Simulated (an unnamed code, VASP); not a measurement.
# LiBr: VASP beside the unnamed code

INCAR

```
PREC     = Accurate       # precision mode
ENCUT    = 750            # plane-wave cutoff, eV
EDIFF    = 1E-6           # SCF threshold, eV
ISMEAR   = 0              # smearing method
SIGMA    = 0.02           # smearing width, eV
LREAL    = False          # projectors in reciprocal space
LASPH    = True           # aspherical terms in the spheres
NELM     = 120            # most SCF steps
ALGO     = Normal         # electronic algorithm
ISIF     = 2              # what is computed and relaxed
LWAVE    = False          # write WAVECAR
LCHARG   = True           # write CHGCAR
GGA      = RP             # functional
LELF     = True           # ELF
LVHAR    = True         
NBANDS   = 12             # bands
GGA_COMPAT= False
```

File KPOINTS:

```
Automatic mesh
0
Gamma
  8 8 8
```

POSCAR

```
LiBr
1.0
    0.0000000000      2.7506500000      2.7506500000
    2.7506500000      0.0000000000      2.7506500000
    2.7506500000      2.7506500000      0.0000000000
Br Li
1 1
Direct
    0.5000000000      0.5000000000      0.5000000000
    0.0000000000      0.0000000000      0.0000000000
```

File input.yaml:

```yaml
crystal:
  lattice:
    - [0.0, 2.75065, 2.75065]
    - [2.75065, 0.0, 2.75065]
    - [2.75065, 2.75065, 0.0]
  atoms:
    - { symbol: Br, position: [0.5, 0.5, 0.5] }
    - { symbol: Li, position: [0.0, 0.0, 0.0] }
kpoints:
  mp_grid: { grid: [8, 8, 8] }
scf:
  occupations: { method: gaussian, width: 0.02 }
hamiltonian:
  xc: rpbe
  pseudopotentials: { kind: all_electron, lapw: { basis_error: 0.001 } }
output:
  forces: true
  stress: true
  eigenvalues: true
```

Alike in both runs: task single point; functional RPBE; k mesh 8 × 8 × 8; occupations gaussian, width 0.02 eV; no spin polarisation.

```csv
,VASP,unnamed code
version,VASP 6.6.1,unnamed code
potentials or method,"VASP PAW PBE potentials, release 64 (Br, Li_sv), cutoff 750 eV","all-electron LAPW, scalar-relativistic"
```

|  | VASP | unnamed code | unnamed code less VASP |
| --- | --- | --- | --- |
| gap on the k mesh at the Fermi level (eV) | 5.17 | 5.16 | -0.011 |
| least direct gap on the mesh (eV) | 5.17 | 5.16 | -0.011 |
| pressure (GPa) | 1.6 | 1.7 | +0.15 |

VASP's potentials were made for PBE, not for RPBE. The unnamed code ran all-electron here, and VASP with PAW potentials.

Time and hardware:

- unnamed code: 2.9 s of wall time on 1 thread of an Arm Neoverse V1, started by `dft run input.yaml --threads 1 --pin off --max-ram 3072MiB --backend cpu --events-out ev --progress --plain --runs-dir out`.

Each run was timed once on a host shared with other jobs, which can slow it. A run may also have computed things that aren't shown. The unnamed code was a development build.
